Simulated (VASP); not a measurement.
Here is a VASP 6.6.1 calculation.

File INCAR:

```
SYSTEM = Be3Hg
ALGO     = Normal         ! electronic algorithm
EDIFF    = 1E-7           ! SCF threshold, eV
EDIFFG   = -0.04          ! ionic threshold
ENCUT    = 600            ! plane-wave cutoff, eV
GGA      = PE             ! functional
GGA_COMPAT= .False.      
IBRION   = 2              ! ionic algorithm
ISIF     = 3              ! what is computed and relaxed
ISMEAR   = 0              ! smearing method
LASPH    = .True.         ! aspherical terms in the spheres
LCHARG   = .False.        ! write CHGCAR
LREAL    = .False.        ! projectors in reciprocal space
LWAVE    = .False.        ! write WAVECAR
NELM     = 120            ! most SCF steps
NELMIN   = 4            
NSW      = 90             ! ionic steps
PREC     = Accurate       ! precision mode
SIGMA    = 0.1            ! smearing width, eV
```

The input KPOINTS:

```
k-points
0
Gamma
  6 6 6
  0 0 0
```

Contents of POSCAR:

```
Be3Hg
1.0
    0.0000000000      2.9487975600      2.9487975600
    2.9487975600      0.0000000000      2.9487975600
    2.9487975600      2.9487975600      0.0000000000
Be Hg
3 1
Direct
    0.2500000000      0.2500000000      0.2500000000
    0.7500000000      0.7500000000      0.7500000000
    0.5000000000      0.5000000000      0.5000000000
    0.0000000000      0.0000000000      0.0000000000
```

Potentials or basis: VASP PAW PBE potentials, release 64 (Be, Hg).

Command:

```sh
$ cat potpaw_PBE.64/Be/POTCAR potpaw_PBE.64/Hg/POTCAR > POTCAR
$ mpirun -np 1 vasp_std > vasp.out
```

Problem. Estimate the space group after relaxing (to 0.1 Å).

Solution. Fm-3m (No. 225).

Problem. What does it give for the relaxed cell?

Solution. a = 4.052 Å, b = 4.052 Å, c = 4.052 Å, α = 60.00°, β = 60.00°, γ = 60.00°.

Problem. Predict the relaxed volume.

Solution. 11.76 Å³/atom.

Problem. Predict the band gap on the k mesh.

Solution. Zero (bands 9 and 10 overlap by 1.17 eV).

The path:
```tsv
step	energy change (eV)	largest force (eV/Å)	pressure (GPa)	volume (Å³)
1	0.0000	0.0000	-7.35	51.28
2	-0.0998	0.0000	0.16	47.04
```

Caveat: spin-orbit coupling is left out, which moves the levels of the heavy elements.

Timing: the PBE cell relaxation behind this (4 atoms in its input) took 33 s of wall time on one MPI rank of Intel Xeon 8481C. The host was shared, so the time is rough.
